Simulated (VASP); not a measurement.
# CdHg5Te6 (Cm) in VASP: single point with PBE

Aim: the single point of CdHg5Te6 with PBE.

Program: VASP 6.6.1. These are calculated values, not measurements. Logs are shortened: lines on timing, memory, paths and dates and some standing lists are left out, and cuts for length are marked.

### Step 1. The cell of the first run

The structure is monoclinic, space group Cm (No. 8). The conventional cell has a = 8.140 Å, b = 14.098 Å, c = 8.139 Å, α = 90.00°, β = 109.48°, γ = 90.00°. Hg (site symmetry 1) has 4 Te at 2.88 Å within 3.8 Å. Within 3.8 Å of Hg (site symmetry 1) lie 4 Te at 2.88 Å. Within 3.8 Å of Hg (site symmetry m) lie 4 Te at 2.88 Å. Cd (site symmetry m) has 4 Te at 2.87 Å within 3.8 Å. Within 3.8 Å of Te (site symmetry 1) lie 4 Hg at 2.88 Å. Te (site symmetry m) has 1 Cd at 2.87 Å and 3 Hg at 2.88 Å within 3.8 Å. Within 3.8 Å of Te (site symmetry 1) lie 1 Cd at 2.87 Å and 3 Hg at 2.88 Å. Te (site symmetry m) has 1 Cd at 2.87 Å and 3 Hg at 2.88 Å within 3.8 Å.

### Step 2. Single point, PBE

The input, INCAR:

```
PREC     = Accurate       # precision mode
ENCUT    = 500            # plane-wave cutoff, eV
EDIFF    = 1E-6           # SCF threshold, eV
ISMEAR   = 0              # smearing method
SIGMA    = 0.1            # smearing width, eV
LREAL    = False          # projectors in reciprocal space
LASPH    = True           # aspherical terms in the spheres
NELM     = 120            # most SCF steps
ALGO     = Normal         # electronic algorithm
ISIF     = 2              # what is computed and relaxed
LWAVE    = False          # write WAVECAR
LCHARG   = False          # write CHGCAR
GGA      = PE             # functional
NBANDS   = 66             # bands
GGA_COMPAT= False        
KPAR     = 4
```

The input, KPOINTS:

```
Automatic mesh
0
Gamma
  6 6 6
```

The input, POSCAR:

```
CdHg5Te6
1.0
    6.6461270230      3.3228147412     -3.3228147412
    3.3230635115      6.6457123431      3.3228976018
    6.6457786409     -3.3224663591      3.3224663592
Hg Cd Te
5 1 6
Direct
    0.5001453129     -0.0003553937      0.5000174479
    0.8331232525      0.3336887270      0.5000174479
   -0.0000382435      0.0000716093     -0.0000162417
    0.3333666992      0.3332617240     -0.0000162417
    0.1667938404      0.6666666667      0.4999452630
    0.6665939373      0.6666666667      0.0000965955
    0.4583919150      0.3330672896      0.6248318127
    0.7916275128      0.6666666667      0.6260651855
    0.9575882150      0.3341844741      0.1247725917
    0.2925089980      0.6666666667      0.1246817347
    0.6251060224     -0.0008511408      0.1247725917
    0.1247925380      0.0002660437      0.6248318127
```

Potentials or basis: VASP PAW PBE potentials, release 64 (Hg, Cd, Te).

Launch:

```console
> cat potpaw_PBE.64/Hg/POTCAR potpaw_PBE.64/Cd/POTCAR potpaw_PBE.64/Te/POTCAR > POTCAR
> mpirun -np 4 vasp_std > vasp.out
```

OUTCAR:

```text
PREC = Accurate
   ENCUT = 500
   EDIFF = 1E-6
   ISMEAR = 0
   LREAL = False
   LASPH = True
   NELM = 120
   ISIF = 2
   GGA = PE

 ion  position               nearest neighbor table
   1  0.500  1.000  0.500-   7 2.88  12 2.88  11 2.88   8 2.88
   2  0.833  0.334  0.500-  12 2.88   7 2.88   9 2.88   8 2.88
   3  1.000  0.000  1.000-  12 2.88  11 2.88   9 2.88  10 2.88
   4  0.333  0.333  1.000-   7 2.88   9 2.88  11 2.88  10 2.88
   5  0.167  0.667  0.500-  12 2.88   7 2.88   8 2.88  10 2.88
   6  0.667  0.667  0.000-   8 2.87  11 2.87   9 2.87  10 2.87
   7  0.458  0.333  0.625-   1 2.88   2 2.88   5 2.88   4 2.88
   8  0.792  0.667  0.626-   6 2.87   5 2.88   1 2.88   2 2.88
   9  0.958  0.334  0.125-   6 2.87   2 2.88   4 2.88   3 2.88
  10  0.293  0.667  0.125-   6 2.87   5 2.88   3 2.88   4 2.88
  11  0.625  0.999  0.125-   6 2.87   1 2.88   3 2.88   4 2.88
  12  0.125  0.000  0.625-   2 2.88   1 2.88   5 2.88   3 2.88

  LATTYP: Found a base centered monoclinic cell.
 ALAT       =     8.1396068710
 B/A-ratio  =     1.7319931546
 C/A-ratio  =     0.9999301077
 COS(beta)  =    -0.3334231790

  Lattice vectors:

 A1 = (  -3.3230635115,   3.3228976019,   6.6457123430)
 A2 = (  -3.3230635115,  -6.6457123431,  -3.3228976018)
 A3 = (   6.6457786409,  -3.3224663591,   3.3224663592)

Analysis of symmetry for initial positions (statically):
=====================================================================
 Subroutine PRICEL returns:
 Original cell was already a primitive cell.

 Routine SETGRP: Setting up the symmetry group for a
 base centered monoclinic supercell.

 Subroutine GETGRP returns: Found  2 space group operations
 (whereof  1 operations were pure point group operations)
 out of a pool of  4 trial point group operations.

The static configuration has the point symmetry C_1 .
 The point group associated with its full space group is C_1h.

Analysis of symmetry for dynamics (positions and initial velocities):
=====================================================================
 Subroutine PRICEL returns:
 Original cell was already a primitive cell.

 Routine SETGRP: Setting up the symmetry group for a
 base centered monoclinic supercell.

 Subroutine GETGRP returns: Found  2 space group operations
 (whereof  1 operations were pure point group operations)
 out of a pool of  4 trial point group operations.

The dynamic configuration has the point symmetry C_1 .
 The point group associated with its full space group is C_1h.

 Subroutine INISYM returns: Found  2 space group operations
 (whereof  1 operations are pure point group operations),
 and found     1 'primitive' translations

----------------------------------------------------------------------------------------

                                     Primitive cell

  volume of cell :     440.2559

  direct lattice vectors                    reciprocal lattice vectors
     6.646127023  3.322814741 -3.322814741     0.075229813  0.025081945 -0.125396834
     3.323063512  6.645712343  3.322897602    -0.000000000  0.100314889  0.100314889
     6.645778641 -3.322466359  3.322466359     0.075237701 -0.075243334  0.075243334

  length of vectors
     8.139606871  8.139403671  8.139037975     0.148367769  0.141866677  0.130322025

  position of ions in fractional coordinates (direct lattice)
     0.500145313  0.999644606  0.500017448
     0.833123253  0.333688727  0.500017448
     0.999961756  0.000071609  0.999983758
     0.333366699  0.333261724  0.999983758
     0.166793840  0.666666667  0.499945263
     0.666593937  0.666666667  0.000096595
     0.458391915  0.333067290  0.624831813
     0.791627513  0.666666667  0.626065186
     0.957588215  0.334184474  0.124772592
     0.292508998  0.666666667  0.124681735
     0.625106022  0.999148859  0.124772592
     0.124792538  0.000266044  0.624831813

  ion indices of the primitive-cell ions
   primitive index   ion index
                 1           1
                 2           2
                 3           3
                 4           4
                 5           5
                 6           6
                 7           7
                 8           8
                 9           9
                10          10
                11          11
                12          12

----------------------------------------------------------------------------------------

 KPOINTS: Automatic mesh

Automatic generation of k-mesh.
 Grid dimensions read from file:
 generate k-points for:    6    6    6

 Generating k-lattice:

  Cartesian coordinates                     Fractional coordinates (reciprocal lattice)
     0.012538302  0.004180324 -0.020899472     0.166666667 -0.000000000 -0.000000000
    -0.000000000  0.016719148  0.016719148     0.000000000  0.166666667  0.000000000
     0.012539617 -0.012540556  0.012540556     0.000000000  0.000000000  0.166666667

  Length of vectors
     0.024727961  0.023644446  0.021720338

  Shift w.r.t. Gamma in fractional coordinates (k-lattice)
     0.000000000  0.000000000  0.000000000

 Subroutine IBZKPT returns following result:
 ===========================================

 Found     68 irreducible k-points:

 Following reciprocal coordinates:
            Coordinates               Weight
  0.000000  0.000000  0.000000      1.000000
  0.166667  0.000000  0.000000      4.000000
  0.333333  0.000000 -0.000000      4.000000
  0.500000  0.000000  0.000000      2.000000
  0.000000  0.166667 -0.000000      2.000000
  0.333333  0.166667 -0.000000      2.000000
[... 16 lines left out ...]
 -0.333333  0.166667  0.166667      4.000000
 -0.166667  0.166667  0.166667      4.000000
 [... further k-points ...]
   k-points           NKPTS =     68   k-points in BZ     NKDIM =     68   number of bands    NBANDS=     66
   number of dos      NEDOS =    301   number of ions     NIONS =     12
   total plane-waves  NPLWV = 216000
   dimension x,y,z NGX =    60 NGY =   60 NGZ =   60
   dimension x,y,z NGXF=   120 NGYF=  120 NGZF=  120
   ions per type =               5   1   6
   NGX,Y,Z   is equivalent  to a cutoff of  12.25, 12.25, 12.26 a.u.
   NGXF,Y,Z  is equivalent  to a cutoff of  24.51, 24.51, 24.51 a.u.
 SYSTEM =  unknown system
   PREC   = accura    normal or accurate (medium, high low for compatibility)
   ISTART =      0    job   : 0-new  1-cont  2-samecut
   ICHARG =      2    charge: 1-file 2-atom 10-const
   ISPIN  =      1    spin polarized calculation?
   LNONCOLLINEAR =      F non collinear calculations
   LSORBIT =      F    spin-orbit coupling
   LASPH  =      T    aspherical Exc in radial PAW
   ENCUT  =  500.0 eV  36.75 Ry    6.06 a.u.  14.84 14.84 14.84*2*pi/ulx,y,z
   NELM   =    120;   NELMIN=  2; NELMDL= -5     # of ELM steps
   EDIFF  = 0.1E-05   stopping-criterion for ELM
   LREAL  =      F    real-space projection
   EDIFFG = 0.1E-04   stopping-criterion for IOM
   NSW    =      0    number of steps for IOM
   IBRION =     -1    ionic relax: 0-MD 1-quasi-New 2-CG
   NFREE  =      0    steps in history (QN), initial steepest desc. (CG)
   ISIF   =      2    stress and relaxation
   ISYM   =      2    0-nonsym 1-usesym 2-fastsym
   POTIM  = 0.5000    time-step for ionic-motion
   TEBEG  =    0.0;   TEEND  =   0.0 temperature during run
   PSTRESS=    0.0 pullay stress
   NELECT =     108.0000    total number of electrons
   NUPDOWN=      -1.0000    fix difference up-down
   EMIN   =  10.00;   EMAX   =-10.00  energy-range for DOS
   EFERMI =   0.00;   METHOD = LEGACY
   ISMEAR =     0;   SIGMA  =   0.10  broadening in eV -4-tet -1-fermi 0-gaus
   EFERMI_NEDOS =   21; number of points for ismear=-14 and -15
   IALGO  =     38    algorithm
   IMIX   =      4    mixing-type and parameters
     AMIX     =   0.40;   BMIX     =  1.00
     AMIX_MAG =   1.60;   BMIX_MAG =  1.00
  volume/ion in A,a.u.               =      36.69       247.58
  Fermi-wavevector in a.u.,A,eV,Ry     =   1.024820  1.936629 14.289606  1.050256
  Thomas-Fermi vector in A             =   2.158628
   LORBIT       =      0    0 simple, 1 ext, 2 COOP (PROOUT), +10 PAW based schemes
   GGA     = PE    functional components
   LHFCALC =     F    Hartree Fock is set to
   AEXX    =    0.0000 exact exchange contribution
   IVDW    =     0    specifies the selected vdW correction
   LEPSILON=     F    determine dielectric tensor
   LRPA    =     F    only Hartree local field effects (RPA)
 non-spin polarized calculation
 Gauss-broadening in eV      SIGMA  =   0.10
  energy-cutoff  :      500.00
  volume of cell :      440.26
 maximum number of plane-waves:     11206
   NGX = 29   NGY = 29   NGZ = 29

 number of electron     107.9999996 magnetization

 Free energy of the ion-electron system (eV)
  ---------------------------------------------------
  ext. energy  EPLUGINS =         0.00000000
  ---------------------------------------------------
  free energy    TOTEN  =       -23.04793742 eV

  energy without entropy =      -23.04680394  energy(sigma->0) =      -23.04737068

 E-fermi :   2.2254     XC(G=0):  -8.3496

 val. band max:        2.1642428667   @ k =   0.0000   0.0000   0.0000
 cond. band min:       2.5896318316   @ k =   0.0000   0.0000   0.1667
 fundamental gap:      0.4253889648
 Fermi energy:         2.2253860003

 k-point     1 :       0.0000    0.0000    0.0000
  band No.  band energies     occupation
      1      -9.1600      2.00000
      2      -8.7050      2.00000
      3      -8.6111      2.00000
      4      -8.5875      2.00000
      5      -8.5874      2.00000
      6      -8.5852      2.00000
[... 58 lines left out ...]
     65       6.7621      0.00000
     66       6.7923      0.00000

 k-point     2 :       0.1667    0.0000    0.0000
  band No.  band energies     occupation
      1      -9.1236      2.00000
      2      -8.6917      2.00000
      3      -8.6469      2.00000
      4      -8.6169      2.00000
      5      -8.5883      2.00000
      6      -8.5742      2.00000
[... 58 lines left out ...]
     65       6.7085      0.00000
     66       6.8080      0.00000

 k-point     3 :       0.3333    0.0000   -0.0000
  band No.  band energies     occupation
      1      -9.0240      2.00000
      2      -8.7470      2.00000
      3      -8.6563      2.00000
      4      -8.6371      2.00000
      5      -8.6070      2.00000
      6      -8.5815      2.00000
[... 1438 lines left out ...]
     65       6.9199      0.00000
     66       7.0569      0.00000

 k-point    24 :      -0.1667    0.1667    0.1667
  band No.  band energies     occupation
      1      -9.0184      2.00000
      2      -8.7182      2.00000
      3      -8.7053      2.00000
      4      -8.6672      2.00000
      5      -8.5909      2.00000
      6      -8.5531      2.00000
[... 58 lines left out ...]
     65       7.0054      0.00000
     66       7.0194      0.00000

 [... further k-points ...]

------------------------ aborting loop because EDIFF is reached ----------------------------------------

  FORCE on cell =-STRESS in cart. coord.  units (eV):
  Direction    XX          YY          ZZ          XY          YZ          ZX
  --------------------------------------------------------------------------------------
  -------------------------------------------------------------------------------------
  Total        0.1573721      0.1555823      0.1555823      0.0008868      0.0003118     -0.0008867
  in kB        0.5727079      0.5661944      0.5661944      0.0032272      0.0011347     -0.0032269
  external PRESSURE =       0.5683656 kB  Pullay stress =       0.0000000 kB

 VOLUME and BASIS-vectors are now :
 -----------------------------------------------------------------------------
  energy-cutoff  :      500.00
  volume of cell :      440.26
      direct lattice vectors                 reciprocal lattice vectors
     6.646127023  3.322814741 -3.322814741     0.075229813  0.025081945 -0.125396834
     3.323063512  6.645712343  3.322897602    -0.000000000  0.100314889  0.100314889
     6.645778641 -3.322466359  3.322466359     0.075237701 -0.075243334  0.075243334

 POSITION                                       TOTAL-FORCE (eV/Angst)
 -----------------------------------------------------------------------------------
      9.96892      6.64395      3.32112        -0.000117     -0.000458     -0.000217
      9.96892      3.32462      0.00179        -0.000117      0.000217      0.000458
     13.29178      0.00075     -0.00004         0.000042      0.000520      0.000306
      9.96872      0.00006      3.32209         0.000042     -0.000306     -0.000520
      6.64643      3.32365      3.32209         0.000416      0.000435     -0.000435
      6.64629      6.64512      0.00062        -0.000082     -0.000200      0.000200
      8.30583      1.66064      1.65958         0.000325     -0.000146      0.000198
     11.63732      4.98083      1.66491        -0.001431      0.000910     -0.000910
      8.30398      4.98823     -1.65687         0.000786     -0.001819     -0.002118
      4.98803      4.98818      1.65756        -0.000975     -0.001073      0.001073
      8.30398      8.30261      1.65751         0.000786      0.002118      0.001819
      4.98277     -1.65955      1.66220         0.000325     -0.000198      0.000146
 -----------------------------------------------------------------------------------
    total drift:                               -0.000022      0.000003      0.000003

  FREE ENERGIE OF THE ION-ELECTRON SYSTEM (eV)
  ---------------------------------------------------
  free  energy   TOTEN  =       -23.0479374212 eV

  energy  without entropy=      -23.0468039447  energy(sigma->0) =      -23.04737068
```

Run time: 17 min. Hardware: 4 MPI ranks of Oxide Virtual Turin-like, shared host; peak memory 1.5 GiB.

What came out:

```yaml
Free_energy: -23.0479 eV
Pressure: 0.1 GPa
Band_gap_on_the_k_mesh: zero (filled and empty bands touch)
```

Forces on the atoms (eV/Å):
```
Hg   0.000  0.000  0.000
Hg   0.000  0.000  0.000
Hg   0.000  0.001  0.000
Hg   0.000  0.000 -0.001
Hg   0.000  0.000  0.000
Cd   0.000  0.000  0.000
Te   0.000  0.000  0.000
Te  -0.001  0.001 -0.001
Te   0.001 -0.002 -0.002
Te  -0.001 -0.001  0.001
Te   0.001  0.002  0.002
Te   0.000  0.000  0.000
```

Caveat: semilocal functionals underestimate gaps, and a narrow one can read as zero; spin-orbit coupling is left out, which moves the levels of the heavy elements.

The gap in the log of VASP goes by the Fermi energy; the results here count the filled bands.